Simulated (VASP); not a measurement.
# KMgF3 (Pm-3m) in VASP: single point with LDA

Aim: the single point of KMgF3 with LDA.

All numbers are computed with VASP 6.6.1; they aren't measurements. Logs are shortened: lines on timing, memory, paths and dates and some standing lists are left out, and cuts for length are marked.

**1. The cell of the first run**

The structure is cubic, space group Pm-3m (No. 221). The conventional cell has a = 3.986 Å, b = 3.986 Å, c = 3.986 Å, α = 90.00°, β = 90.00°, γ = 90.00°. Within 3.7 Å of K (site symmetry m-3m) lie 12 F at 2.82 Å and 8 Mg at 3.45 Å. Within 2.6 Å of Mg (site symmetry m-3m) lie 6 F at 1.99 Å. Within 2.6 Å of F (site symmetry 4/mmm) lie 2 Mg at 1.99 Å.

**2. Single point, LDA**

Input file INCAR:

```
PREC = Accurate
ENCUT = 600
EDIFF = 1E-6
ISMEAR = 0
SIGMA = 0.01
LREAL = F
LASPH = T
NELM = 120
ALGO = Normal
ISIF = 2
LWAVE = F
LCHARG = T
LELF = T
LVHAR = T
NBANDS = 24
GGA_COMPAT = F
```

Input file KPOINTS:

```
Automatic mesh
0
Gamma
  4 4 4
```

Input file POSCAR:

```
KMgF3
1.0
    3.9859000000      0.0000000000      0.0000000000
    0.0000000000      3.9859000000      0.0000000000
    0.0000000000      0.0000000000      3.9859000000
K Mg F
1 1 3
Direct
    0.5000000000      0.5000000000      0.5000000000
    0.0000000000      0.0000000000      0.0000000000
    0.5000000000      0.0000000000      0.0000000000
    0.0000000000      0.5000000000      0.0000000000
    0.0000000000      0.0000000000      0.5000000000
```

Potentials or basis: VASP PAW LDA potentials, release 64 (K_sv, Mg, F).

The run is started by

```bash
> cat potpaw_LDA.64/K_sv/POTCAR potpaw_LDA.64/Mg/POTCAR potpaw_LDA.64/F/POTCAR > POTCAR
> mpirun -np 1 vasp_std > vasp.out
```

OUTCAR:

```text
PREC = Accurate
   ENCUT = 600
   EDIFF = 1E-6
   ISMEAR = 0
   LREAL = F
   LASPH = T
   NELM = 120
   ISIF = 2

 ion  position               nearest neighbor table
   1  0.500  0.500  0.500-   3 2.82   4 2.82   5 2.82   3 2.82   4 2.82   3 2.82   5 2.82   3 2.82
                             4 2.82   5 2.82   4 2.82   5 2.82   2 3.45   2 3.45   2 3.45   2 3.45
   2  0.000  0.000  0.000-   3 1.99   4 1.99   5 1.99   5 1.99   4 1.99   3 1.99   1 3.45   1 3.45
                             1 3.45   1 3.45   1 3.45   1 3.45   1 3.45   1 3.45
   3  0.500  0.000  0.000-   2 1.99   2 1.99   1 2.82   1 2.82   1 2.82   1 2.82
   4  0.000  0.500  0.000-   2 1.99   2 1.99   1 2.82   1 2.82   1 2.82   1 2.82
   5  0.000  0.000  0.500-   2 1.99   2 1.99   1 2.82   1 2.82   1 2.82   1 2.82

  LATTYP: Found a simple cubic cell.
 ALAT       =     3.9859000000

  Lattice vectors:

 A1 = (   3.9859000000,   0.0000000000,   0.0000000000)
 A2 = (   0.0000000000,   3.9859000000,   0.0000000000)
 A3 = (   0.0000000000,   0.0000000000,   3.9859000000)

Analysis of symmetry for initial positions (statically):
=====================================================================
 Subroutine PRICEL returns:
 Original cell was already a primitive cell.

 Routine SETGRP: Setting up the symmetry group for a
 simple cubic supercell.

 Subroutine GETGRP returns: Found 48 space group operations
 (whereof 48 operations were pure point group operations)
 out of a pool of 48 trial point group operations.

The static configuration has the point symmetry O_h .

Analysis of symmetry for dynamics (positions and initial velocities):
=====================================================================
 Subroutine PRICEL returns:
 Original cell was already a primitive cell.

 Routine SETGRP: Setting up the symmetry group for a
 simple cubic supercell.

 Subroutine GETGRP returns: Found 48 space group operations
 (whereof 48 operations were pure point group operations)
 out of a pool of 48 trial point group operations.

The dynamic configuration has the point symmetry O_h .

 Subroutine INISYM returns: Found 48 space group operations
 (whereof 48 operations are pure point group operations),
 and found     1 'primitive' translations

[... 77 lines left out ...]
   ISTART =      0    job   : 0-new  1-cont  2-samecut
   ICHARG =      2    charge: 1-file 2-atom 10-const
   ISPIN  =      1    spin polarized calculation?
   LNONCOLLINEAR =      F non collinear calculations
   LSORBIT =      F    spin-orbit coupling
   LASPH  =      T    aspherical Exc in radial PAW
   ENCUT  =  600.0 eV  44.10 Ry    6.64 a.u.   7.96  7.96  7.96*2*pi/ulx,y,z
   NELM   =    120;   NELMIN=  2; NELMDL= -5     # of ELM steps
   EDIFF  = 0.1E-05   stopping-criterion for ELM
   LREAL  =      F    real-space projection
[... 7 lines left out ...]
   TEBEG  =    0.0;   TEEND  =   0.0 temperature during run
   PSTRESS=    0.0 pullay stress
   NELECT =      32.0000    total number of electrons
   NUPDOWN=      -1.0000    fix difference up-down
   EMIN   =  10.00;   EMAX   =-10.00  energy-range for DOS
   EFERMI =   0.00;   METHOD = LEGACY
   ISMEAR =     0;   SIGMA  =   0.01  broadening in eV -4-tet -1-fermi 0-gaus
   EFERMI_NEDOS =   21; number of points for ismear=-14 and -15
   IALGO  =     38    algorithm
   IMIX   =      4    mixing-type and parameters
     AMIX     =   0.40;   BMIX     =  1.00
     AMIX_MAG =   1.60;   BMIX_MAG =  1.00
  volume/ion in A,a.u.               =      12.67        85.47
  Fermi-wavevector in a.u.,A,eV,Ry     =   1.303962  2.464132 23.134232  1.700318
  Thomas-Fermi vector in A             =   2.434930
   LORBIT       =      0    0 simple, 1 ext, 2 COOP (PROOUT), +10 PAW based schemes
   GGA     = CA    functional components
   LHFCALC =     F    Hartree Fock is set to
   AEXX    =    0.0000 exact exchange contribution
   IVDW    =     0    specifies the selected vdW correction
   LEPSILON=     F    determine dielectric tensor
   LRPA    =     F    only Hartree local field effects (RPA)
 non-spin polarized calculation
 Gauss-broadening in eV      SIGMA  =   0.01
  energy-cutoff  :      600.00
  volume of cell :       63.33
 maximum number of plane-waves:      2176
 NGX is ok and might be reduce to    32

 number of electron      32.0000010 magnetization

 Free energy of the ion-electron system (eV)
  ---------------------------------------------------
  ext. energy  EPLUGINS =         0.00000000
  ---------------------------------------------------
  free energy    TOTEN  =       -27.07351495 eV

  energy without entropy =      -27.07351495  energy(sigma->0) =      -27.07351495

 E-fermi :  -1.8623     XC(G=0): -10.4085

 val. band max:       -1.9979846769   @ k =   0.5000   0.5000   0.5000
 cond. band min:       4.9605368047   @ k =   0.0000   0.0000   0.0000
 fundamental gap:      6.9585214815
 Fermi energy:        -1.8623481737

 k-point     1 :       0.0000    0.0000    0.0000
  band No.  band energies     occupation
      1     -27.1664      2.00000
      2     -21.7244      2.00000
      3     -21.0275      2.00000
      4     -21.0275      2.00000
      5     -10.9091      2.00000
      6     -10.9091      2.00000
[... 259 lines left out ...]
     23      12.7337      0.00000
     24      12.7337      0.00000

------------------------ aborting loop because EDIFF is reached ----------------------------------------

  FORCE on cell =-STRESS in cart. coord.  units (eV):
  Direction    XX          YY          ZZ          XY          YZ          ZX
  --------------------------------------------------------------------------------------
  -------------------------------------------------------------------------------------
  Total       -2.1184391     -2.1184391     -2.1184391     -0.0000000     -0.0000000      0.0000000
  in kB      -53.5978513    -53.5978513    -53.5978513     -0.0000000     -0.0000000      0.0000000
  external PRESSURE =     -53.5978513 kB  Pullay stress =       0.0000000 kB

 VOLUME and BASIS-vectors are now :
 -----------------------------------------------------------------------------
  energy-cutoff  :      600.00
  volume of cell :       63.33
      direct lattice vectors                 reciprocal lattice vectors
     3.985900000  0.000000000  0.000000000     0.250884367  0.000000000  0.000000000
     0.000000000  3.985900000  0.000000000     0.000000000  0.250884367  0.000000000
     0.000000000  0.000000000  3.985900000     0.000000000  0.000000000  0.250884367

 POSITION                                       TOTAL-FORCE (eV/Angst)
 -----------------------------------------------------------------------------------
      1.99295      1.99295      1.99295         0.000000      0.000000      0.000000
      0.00000      0.00000      0.00000         0.000000      0.000000      0.000000
      1.99295      0.00000      0.00000         0.000000      0.000000      0.000000
      0.00000      1.99295      0.00000         0.000000      0.000000      0.000000
      0.00000      0.00000      1.99295         0.000000      0.000000      0.000000
 -----------------------------------------------------------------------------------
    total drift:                                0.000000      0.000000     -0.000000

  FREE ENERGIE OF THE ION-ELECTRON SYSTEM (eV)
  ---------------------------------------------------
  free  energy   TOTEN  =       -27.0735149488 eV

  energy  without entropy=      -27.0735149488  energy(sigma->0) =      -27.07351495
```

OSZICAR:

```text
N       E                     dE             d eps       ncg     rms          rms(c)
DAV:   1     0.246216292864E+03    0.24622E+03   -0.18571E+04   488   0.143E+03
DAV:   2    -0.161926048272E+02   -0.26241E+03   -0.24573E+03   656   0.364E+02
DAV:   3    -0.287524435349E+02   -0.12560E+02   -0.12476E+02   696   0.737E+01
DAV:   4    -0.291931871539E+02   -0.44074E+00   -0.44068E+00   616   0.921E+00
DAV:   5    -0.291959197837E+02   -0.27326E-02   -0.27326E-02   640   0.751E-01    0.852E+00
DAV:   6    -0.271733364529E+02    0.20226E+01   -0.64867E+00   552   0.184E+01    0.399E+00
DAV:   7    -0.271134037719E+02    0.59933E-01   -0.16566E-01   544   0.269E+00    0.247E+00
DAV:   8    -0.270741367744E+02    0.39267E-01   -0.62298E-02   552   0.236E+00    0.291E-01
DAV:   9    -0.270734736748E+02    0.66310E-03   -0.99076E-03   688   0.688E-01    0.111E-01
DAV:  10    -0.270735262600E+02   -0.52585E-04   -0.93905E-04   536   0.159E-01    0.551E-02
DAV:  11    -0.270735160543E+02    0.10206E-04   -0.13281E-04   616   0.833E-02    0.182E-02
DAV:  12    -0.270735149644E+02    0.10899E-05   -0.10081E-05   576   0.216E-02    0.219E-03
DAV:  13    -0.270735149488E+02    0.15571E-07   -0.39092E-07   328   0.476E-03
   1 F= -.27073515E+02 E0= -.27073515E+02  d E =-.334254E-83
```

stdout:

```text
POSCAR found type information on POSCAR K MgF
 POSCAR found :  3 types and       5 ions
 scaLAPACK will be used
 LDA part: xc-table for (Slater(with rela. corr.)+CA(PZ))
 , standard interpolation
 POSCAR, INCAR and KPOINTS ok, starting setup
 FFT: planning ... GRIDC
 FFT: planning ... GRID_SOFT
 FFT: planning ... GRID
 WAVECAR not read
 entering main loop
```

It took 15 s on 1 thread of Intel Xeon (Emerald Rapids), shared host; peak memory 0.16 GiB.

What came out:

```yaml
Free_energy: -27.0735 eV
Pressure: -5.4 GPa
Band_gap_on_the_k_mesh: 6.96 eV (least direct gap 7.28 eV)
```

Caveat: the cell stands under tension. A k mesh can miss the band edges.
